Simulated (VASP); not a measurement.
# Hf3C2 (R-3m) in VASP: a series of runs, part 2 of 2

VASP 6.6.1.

## (4) Relaxation of cell and atoms, PBE

This run uses another cell than the first one, of 17.54 Å³/atom.

Input file INCAR:

```
SYSTEM = Hf3C2
PREC = Accurate
ENCUT = 600
EDIFF = 1E-6
ISMEAR = 0
SIGMA = 0.1
LREAL = .FALSE.
LASPH = .TRUE.
NELM = 80
ALGO = Normal
ISIF = 3
LWAVE = .FALSE.
LCHARG = .FALSE.
GGA = PE
IBRION = 2
NSW = 90
EDIFFG = -0.04
```

Input file KPOINTS:

```
Automatic mesh
0
G
  6 6 6
  0 0 0
```

Input file POSCAR:

```
Hf3C2
1.0
    2.2867132500      1.3202345100      4.8426486400
   -2.2867132500      1.3202345100      4.8426486400
    0.0000000000     -2.6404690200      4.8426486400
Hf C
3 2
Direct
    0.5957440100      0.5957440100      0.5957440100
    0.4042559900      0.4042559900      0.4042559900
    0.0000000000      0.0000000000      0.0000000000
    0.2000460000      0.2000460000      0.2000460000
    0.7999540000      0.7999540000      0.7999540000
```

Potentials or basis: VASP PAW PBE potentials, release 64 (Hf_pv, C).

Command:

```bash
> cat potpaw_PBE.64/Hf_pv/POTCAR potpaw_PBE.64/C/POTCAR > POTCAR
> mpirun -np 1 vasp_std > vasp.out
```

OUTCAR:

```text
SYSTEM = Hf3C2
   PREC = Accurate
   ENCUT = 600
   EDIFF = 1E-6
   ISMEAR = 0
   LREAL = .FALSE.
   LASPH = .TRUE.
   NELM = 80
   ISIF = 3
   GGA = PE
   IBRION = 2
   NSW = 90
   EDIFFG = -0.04

 ion  position               nearest neighbor table
   1  0.596  0.596  0.596-   2 2.78   4 2.79   4 2.79   4 2.79   3 2.83   3 2.83   3 2.83   5 2.97
                             2 3.35   2 3.35   2 3.35
   2  0.404  0.404  0.404-   1 2.78   5 2.79   5 2.79   5 2.79   3 2.83   3 2.83   3 2.83   4 2.97
                             1 3.35   1 3.35   1 3.35
   3  0.000  0.000  0.000-   1 2.83   2 2.83   1 2.83   1 2.83   2 2.83   2 2.83   5 2.91   4 2.91

   4  0.200  0.200  0.200-   1 2.79   1 2.79   1 2.79   3 2.91   2 2.97
   5  0.800  0.800  0.800-   2 2.79   2 2.79   2 2.79   3 2.91   1 2.97

  LATTYP: Found a trigonal (rhomboedric) cell.
 ALAT       =     5.5157340853
 COS(alpha) =     0.6562467833

  Lattice vectors:

 A1 = (   2.2867132500,   1.3202345100,   4.8426486400)
 A2 = (  -2.2867132500,   1.3202345100,   4.8426486400)
 A3 = (   0.0000000000,  -2.6404690200,   4.8426486400)

Analysis of symmetry for initial positions (statically):
=====================================================================
 Subroutine PRICEL returns:
 Original cell was already a primitive cell.
[... 188 lines left out ...]
  external PRESSURE =    -118.4575401 kB  Pullay stress =       0.0000000 kB
[... 98 lines left out ...]
  FREE ENERGIE OF THE ION-ELECTRON SYSTEM (eV)
  ---------------------------------------------------
  free  energy   TOTEN  =       -40.5459317820 eV

  energy  without entropy=      -40.5333258275  energy(sigma->0) =      -40.53962880

[... ionic steps 4 to 16 ...]

--------------------------------------- Ionic step       17  -------------------------------------------

 number of electron      38.0000001 magnetization

------------------------ aborting loop because EDIFF is reached ----------------------------------------
[... 73 lines left out ...]
--------------------------------------- Ionic step       19  -------------------------------------------

 number of electron      38.0000001 magnetization

 Free energy of the ion-electron system (eV)
  ---------------------------------------------------
  ext. energy  EPLUGINS =         0.00000000
  ---------------------------------------------------
  free energy    TOTEN  =       -42.36099460 eV

  energy without entropy =      -42.33712891  energy(sigma->0) =      -42.34906175

 E-fermi :   4.3324     XC(G=0): -11.1006

 val. band max:        4.3234262933   @ k =  -0.1667   0.3333   0.1667
 cond. band min:       4.3345058663   @ k =   0.3333   0.0000   0.0000
 fundamental gap:      0.0110795730
 Fermi energy:         4.3324314305

 k-point     1 :       0.0000    0.0000    0.0000
  band No.  band energies     occupation
      1     -26.2804      2.00000
      2     -26.2804      2.00000
      3     -26.1331      2.00000
      4     -26.0036      2.00000
      5     -26.0036      2.00000
      6     -25.8688      2.00000
[... 613 lines left out ...]
     22       5.6957      0.00000
     23       6.6425      0.00000

 [... further k-points ...]
[... 5 lines left out ...]
  --------------------------------------------------------------------------------------
  -------------------------------------------------------------------------------------
  Total        0.0106797      0.0106797     -0.1018456     -0.0000000     -0.0000000      0.0000000
  in kB        0.1990897      0.1990897     -1.8986010     -0.0000000     -0.0000000      0.0000000
  external PRESSURE =      -0.5001405 kB  Pullay stress =       0.0000000 kB
[... 20 lines left out ...]
  FREE ENERGIE OF THE ION-ELECTRON SYSTEM (eV)
  ---------------------------------------------------
  free  energy   TOTEN  =       -42.3609945987 eV

  energy  without entropy=      -42.3371289107  energy(sigma->0) =      -42.34906175

 reached required accuracy - stopping structural energy minimisation
```

OSZICAR:

```text
N       E                     dE             d eps       ncg     rms          rms(c)
DAV:   1     0.156146312629E+03    0.15615E+03   -0.22549E+04  1480   0.174E+03
DAV:   2    -0.284992185360E+02   -0.18465E+03   -0.18158E+03  1689   0.369E+02
DAV:   3    -0.412579899617E+02   -0.12759E+02   -0.12622E+02  2128   0.568E+01
[... 191 lines left out ...]
DAV:   2    -0.423610887924E+02    0.97460E-04   -0.22741E-03  1899   0.291E-01    0.108E-01
DAV:   3    -0.423610173139E+02    0.71479E-04   -0.22339E-04  1987   0.788E-02    0.477E-02
DAV:   4    -0.423609978543E+02    0.19460E-04   -0.52428E-05  1940   0.411E-02    0.259E-02
DAV:   5    -0.423609951443E+02    0.27099E-05   -0.11306E-05  1939   0.191E-02    0.170E-02
DAV:   6    -0.423609945987E+02    0.54561E-06   -0.69698E-07   918   0.572E-03
  19 F= -.42360995E+02 E0= -.42349062E+02  d E =-.182197E-03
```

Wall time 11 min (1 thread of Intel Xeon 6975P-C (Granite Rapids), shared host); peak memory 0.39 GiB.

What came out:

```
Free energy                           : -42.3610 eV
Relaxed volume                        : 17.19 Å³/atom
Relaxed cell                          : a = 4.855 Å, b = 4.855 Å, c = 4.855 Å, α = 62.78°, β = 62.78°, γ = 62.78°
Space group after relaxing (to 0.1 Å) : R-3m (No. 166)
Energy gained by relaxing             : 701.3 meV/atom
Ionic steps                           : 19
Pressure after relaxing               : -0.1 GPa
Largest force after relaxing          : 0.007 eV/Å
Band gap on the k mesh                : zero (bands 19 and 20 overlap by 1.24 eV)
```

Forces in eV/Å, atoms in the order of the input:
```
Hf   0.000  0.000  0.006
Hf   0.000  0.000 -0.006
Hf   0.000  0.000  0.000
C    0.000  0.000  0.007
C    0.000  0.000 -0.007
```

Stress tensor (GPa, compression positive):
```
 0.02  0.00  0.00
 0.00  0.02  0.00
 0.00  0.00 -0.19
```

Step by step:
| step | energy change (eV) | largest force (eV/Å) | pressure (GPa) | volume (Å³) |
| --- | --- | --- | --- | --- |
| 1 | 0.0000 | 1.2547 | -11.85 | 87.72 |
| 2 | -1.5690 | 1.6538 | 3.15 | 72.04 |
| 3 | -1.6913 | 1.8226 | 11.92 | 68.06 |
| 4 | -2.1657 | 1.5888 | 24.49 | 66.17 |
| 5 | -2.1891 | 1.7459 | 21.65 | 66.47 |
| 6 | -3.0145 | 0.7676 | 8.09 | 74.51 |
| 7 | -3.0756 | 2.3841 | 2.31 | 83.84 |
| 8 | -3.1362 | 1.5360 | 4.03 | 79.71 |
| 9 | -3.2259 | 1.0471 | -2.41 | 82.00 |
| 10 | -3.2299 | 0.9292 | -1.39 | 81.58 |
| 11 | -3.3019 | 0.6639 | -0.32 | 81.45 |
| 12 | -3.4143 | 0.2411 | 3.56 | 81.07 |
| 13 | -3.4681 | 0.1238 | 2.34 | 82.61 |
| 14 | -3.4977 | 0.3386 | 0.66 | 85.56 |
| 15 | -3.4989 | 0.2803 | 0.82 | 85.12 |
| 16 | -3.4990 | 0.2688 | 0.87 | 85.03 |
| 17 | -3.5045 | 0.1176 | 0.46 | 85.46 |
| 18 | -3.5061 | 0.0565 | 0.09 | 85.86 |
| 19 | -3.5063 | 0.0072 | -0.05 | 85.94 |

Final structure:
```cif
data_structure
_symmetry_space_group_name_H-M 'P 1'
_symmetry_Int_Tables_number 1
_cell_length_a 4.8553
_cell_length_b 4.8553
_cell_length_c 4.8553
_cell_angle_alpha 62.783
_cell_angle_beta 62.783
_cell_angle_gamma 62.783
_cell_volume 85.94
loop_
_atom_site_label
_atom_site_type_symbol
_atom_site_fract_x
_atom_site_fract_y
_atom_site_fract_z
_atom_site_occupancy
Hf1 Hf 0.62448 0.62448 0.62448 1
Hf2 Hf 0.37552 0.37552 0.37552 1
Hf3 Hf 0.00000 0.00000 0.00000 1
C1 C 0.20047 0.20047 0.20047 1
C2 C 0.79953 0.79953 0.79953 1
```

Caveat: spin-orbit coupling is left out, which moves the levels of the heavy elements.

## (5) Single point, PBE

Input file INCAR:

```
PREC = Accurate ; ENCUT = 520
EDIFF = 1E-6 ; ISMEAR = 0
SIGMA = 0.1 ; LREAL = F
LASPH = T ; NELM = 80
ALGO = Normal ; ISIF = 2
LWAVE = F ; LCHARG = T
GGA = PE ; LELF = T
LVHAR = T ; NBANDS = 27
```

Input file KPOINTS:

```
regular mesh
0
Gamma
  12 12 12
```

Input file POSCAR:

```
Hf3C2
1.0
    2.5386259366      1.4656763679      3.8735204080
   -2.5386259366      1.4656763679      3.8735204080
    0.0000000000     -2.9313527357      3.8735204081
Hf C
3 2
Direct
    0.6246244011      0.6246244011      0.6246244011
    0.3753755989      0.3753755989      0.3753755989
    0.0000000000      0.0000000000      0.0000000000
    0.2006780965      0.2006780965      0.2006780965
    0.7993219035      0.7993219035      0.7993219035
```

Potentials or basis: VASP PAW PBE potentials, release 64 (Hf_pv, C).

Command:

```bash
> cat potpaw_PBE.64/Hf_pv/POTCAR potpaw_PBE.64/C/POTCAR > POTCAR
> mpirun -np 1 vasp_std > vasp.out
```

OUTCAR:

```text
PREC = Accurate
   ENCUT = 520
   EDIFF = 1E-6
   ISMEAR = 0
   LREAL = F
   LASPH = T
   NELM = 80
   ISIF = 2
   GGA = PE

 ion  position               nearest neighbor table
   1  0.625  0.625  0.625-   5 2.03   2 2.90   3 2.97   3 2.97   3 2.97   2 3.09   2 3.09   2 3.09

   2  0.375  0.375  0.375-   4 2.03   1 2.90   3 2.97   3 2.97   3 2.97   1 3.09   1 3.09   1 3.09

   3  0.000  0.000  0.000-   4 2.33   5 2.33   1 2.97   2 2.97   1 2.97   1 2.97   2 2.97   2 2.97

[... 918 lines left out ...]
     27       8.3604      0.00000

 [... further k-points ...]
[... 5 lines left out ...]
  --------------------------------------------------------------------------------------
  -------------------------------------------------------------------------------------
  Total       -0.2441285     -0.2441285      0.0829268      0.0000000      0.0000000      0.0000000
  in kB       -4.5230892     -4.5230892      1.5364265      0.0000000      0.0000000      0.0000000
  external PRESSURE =      -2.5032506 kB  Pullay stress =       0.0000000 kB

 VOLUME and BASIS-vectors are now :
 -----------------------------------------------------------------------------
  energy-cutoff  :      520.00
  volume of cell :       86.48
      direct lattice vectors                 reciprocal lattice vectors
     2.538625937  1.465676368  3.873520408     0.196956941  0.113713143  0.086054364
    -2.538625937  1.465676368  3.873520408    -0.196956941  0.113713143  0.086054364
     0.000000000 -2.931352736  3.873520408     0.000000000 -0.227426286  0.086054364

 POSITION                                       TOTAL-FORCE (eV/Angst)
 -----------------------------------------------------------------------------------
      0.00000      0.00000      7.25849         0.000000     -0.000000     -0.014596
      0.00000      0.00000      4.36208         0.000000      0.000000      0.014596
      0.00000      0.00000      0.00000         0.000000     -0.000000      0.000000
      0.00000      0.00000      2.33199         0.000000     -0.000000     -0.042943
      0.00000      0.00000      9.28857         0.000000      0.000000      0.042943
 -----------------------------------------------------------------------------------
    total drift:                                0.000000      0.000000      0.000000

  FREE ENERGIE OF THE ION-ELECTRON SYSTEM (eV)
  ---------------------------------------------------
  free  energy   TOTEN  =       -42.3672575181 eV

  energy  without entropy=      -42.3437667087  energy(sigma->0) =      -42.35551211
```

OSZICAR:

```text
N       E                     dE             d eps       ncg     rms          rms(c)
DAV:   1     0.145250066317E+03    0.14525E+03   -0.20469E+04 10254   0.133E+03
DAV:   2    -0.373004230142E+02   -0.18255E+03   -0.17612E+03 12264   0.315E+02
DAV:   3    -0.479129057715E+02   -0.10612E+02   -0.10350E+02 13636   0.513E+01
DAV:   4    -0.481336606488E+02   -0.22075E+00   -0.21965E+00 13153   0.787E+00
DAV:   5    -0.481380429551E+02   -0.43823E-02   -0.43758E-02 13520   0.988E-01    0.682E+01
DAV:   6    -0.438868616840E+02    0.42512E+01   -0.57792E+01 13435   0.248E+01    0.467E+01
DAV:   7    -0.425610672049E+02    0.13258E+01   -0.12874E+01 13538   0.116E+01    0.328E+01
DAV:   8    -0.424132896064E+02    0.14778E+00   -0.11411E+00 11664   0.555E+00    0.799E+00
DAV:   9    -0.423720693810E+02    0.41220E-01   -0.47174E-01 13823   0.240E+00    0.455E+00
DAV:  10    -0.423675877187E+02    0.44817E-02   -0.26836E-02 13108   0.782E-01    0.510E-01
DAV:  11    -0.423672721155E+02    0.31560E-03   -0.30008E-03 14462   0.267E-01    0.709E-01
DAV:  12    -0.423672624465E+02    0.96690E-05   -0.39013E-04 14208   0.102E-01    0.348E-02
DAV:  13    -0.423672581421E+02    0.43044E-05   -0.26605E-05 12379   0.281E-02    0.279E-02
DAV:  14    -0.423672575181E+02    0.62394E-06   -0.21606E-06 10269   0.790E-03
   1 F= -.42367258E+02 E0= -.42355512E+02  d E =-.234908E-01
```

stdout:

```text
POSCAR found type information on POSCAR HfC
 POSCAR found :  2 types and       5 ions
 scaLAPACK will be used
 LDA part: xc-table for (Slater+PW92), standard interpolation
 POSCAR, INCAR and KPOINTS ok, starting setup
 FFT: planning ... GRIDC
 FFT: planning ... GRID_SOFT
 FFT: planning ... GRID
 WAVECAR not read
 entering main loop
```

Wall time 2.6 min (1 thread of Intel Xeon 6975P-C (Granite Rapids), shared host); peak memory 0.48 GiB.

Results:

- Free energy: -42.3673 eV
- Pressure: -0.3 GPa
- Largest force: 0.043 eV/Å
- Band gap on the k mesh: zero (bands 19 and 20 overlap by 1.38 eV)

Forces on the atoms (eV/Å):
```
Hf   0.000  0.000 -0.015
Hf   0.000  0.000  0.015
Hf   0.000  0.000  0.000
C    0.000  0.000 -0.043
C    0.000  0.000  0.043
```

Caveat: spin-orbit coupling is left out, which moves the levels of the heavy elements.

## (6) Summary

```tsv
task	cell	k mesh	cutoff (eV)	gap on the mesh (eV)	pressure (GPa)	largest force (eV/Å)
single point	a = 4.858 Å, angles 63.0°, 5 atoms, atomic positions A	6 × 6 × 6	520	none	-0.2	0.04
single point	a = 5.516 Å, angles 49.0°, 5 atoms, atomic positions B	6 × 6 × 6	520	none	-11.8	1.25
relaxation of cell and atoms	relaxed from a = 5.516 Å, angles 49.0°, 5 atoms, atomic positions B	6 × 6 × 6	600	none	-0.1	0.01
single point	a = 4.858 Å, angles 63.0°, 5 atoms, atomic positions C	12 × 12 × 12	520	none	-0.3	0.04
```

Alike in all rows: level PBE; potentials or basis VASP PAW PBE potentials, release 64 (Hf_pv, C); no spin polarisation; smearing gaussian 0.1 eV.

Caveats: spin-orbit coupling is left out, which moves the levels of the heavy elements; the stress differs along the axes, from -23 to -6 GPa (at least some runs); forces of over 1 eV/Å act on the atoms, so gaps and moduli don't describe the material at rest (at least some runs).

Total energies depend on the potentials used, so only differences within one code and one set of settings carry meaning.
